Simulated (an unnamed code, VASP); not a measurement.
## One calculation of Si, two programs

INCAR

```
SYSTEM = Si
  PREC = Accurate
  ENCUT = 600
  EDIFF = 1E-7
  ISMEAR = 0
  SIGMA = 0.1
  LREAL = .False.
  LASPH = .True.
  NELM = 100
  ALGO = Normal
  ISIF = 3
  LWAVE = .False.
  LCHARG = .False.
  GGA = PE
  IBRION = 2
  NSW = 90
  EDIFFG = -0.04
```

Contents of KPOINTS:

```
Automatic mesh
0
Gamma
  6 4 4
  0 0 0
```

POSCAR

```
Si
1.0
    3.2359872300      0.0000000000      0.0000000000
    0.0000000000      5.9201980400      0.0000000000
    0.0000000000      0.0000000000      6.7814608800
Si
8
Direct
    0.2016419900      0.1656220000      0.0989970000
    0.7016419900      0.3343780000      0.5989970000
    0.2016419900      0.8343780000      0.9010030000
    0.2983580100      0.6656220000      0.5989970000
    0.2983580100      0.3343780000      0.4010030000
    0.7983580100      0.1656220000      0.9010030000
    0.7983580100      0.8343780000      0.0989970000
    0.7016419900      0.6656220000      0.4010030000
```

Input for the unnamed code:

```yaml
crystal:
  lattice:
    - [3.23598723, 0.0, 0.0]
    - [0.0, 5.92019804, 0.0]
    - [0.0, 0.0, 6.78146088]
  atoms:
    - { symbol: Si, position: [0.20164199, 0.165622, 0.098997] }
    - { symbol: Si, position: [0.70164199, 0.334378, 0.598997] }
    - { symbol: Si, position: [0.20164199, 0.834378, 0.901003] }
    - { symbol: Si, position: [0.29835801, 0.665622, 0.598997] }
    - { symbol: Si, position: [0.29835801, 0.334378, 0.401003] }
    - { symbol: Si, position: [0.79835801, 0.165622, 0.901003] }
    - { symbol: Si, position: [0.79835801, 0.834378, 0.098997] }
    - { symbol: Si, position: [0.70164199, 0.665622, 0.401003] }
basis:
  ecutwfc: 420
kpoints:
  mp_grid: { grid: [6, 4, 4] }
hamiltonian:
  xc: pbe
scf:
  occupations: { method: gaussian, width: 0.1 }
  lower_state_search: "off"
output:
  forces: true
  stress: true
  eigenvalues: true
relax:
  adjacent_minimum: "off"
  f_tol: 0.04
  max_steps: 70
  cell: { stress_tol: 0.4 }
```

Alike in both runs: task relaxation of cell and atoms; functional PBE; k mesh 6 × 4 × 4; occupations gaussian, width 0.1 eV; no spin polarisation.

```csv
,VASP,unnamed code
version,VASP 6.6.1,unnamed code
potentials or method,"VASP PAW PBE potentials, release 64 (Si), cutoff 600 eV","scalar-relativistic, plane waves, PAW"
valence electrons in the cell,32,32
```

|  | VASP | unnamed code | unnamed code less VASP |
| --- | --- | --- | --- |
| gap on the k mesh at the Fermi level, each at its own relaxed structure (eV) | none | none | - |
| relaxed volume (Å³/atom) | 21.00 | 20.99 | -0.010 |
| relaxed length of the cell vector where the two differ most in proportion (Å) | 7.255 | 7.154 | -0.1010 |

A gap of «none» marks a metal or a gap that the smearing closes.

Noted on VASP's run: the volume moved by over 15 %.

Run times:

|  | unnamed code | VASP |
| --- | --- | --- |
| wall time | 126 s | not given |
| run on | 1 thread | 1 core |
| processor | Arm Neoverse V1 | Intel Xeon 8259CL |
| launch command | `dft run input.yaml --threads 1 --pin off --max-ram 2560MiB --backend cpu --events-out ev --progress --plain --runs-dir out` | `mpirun -np 1 vasp_std > vasp.out` |

Each run was timed once on a shared host, so it is rough. The unnamed code's time covers its whole relaxation, of 11 steps. The unnamed code was a development build.
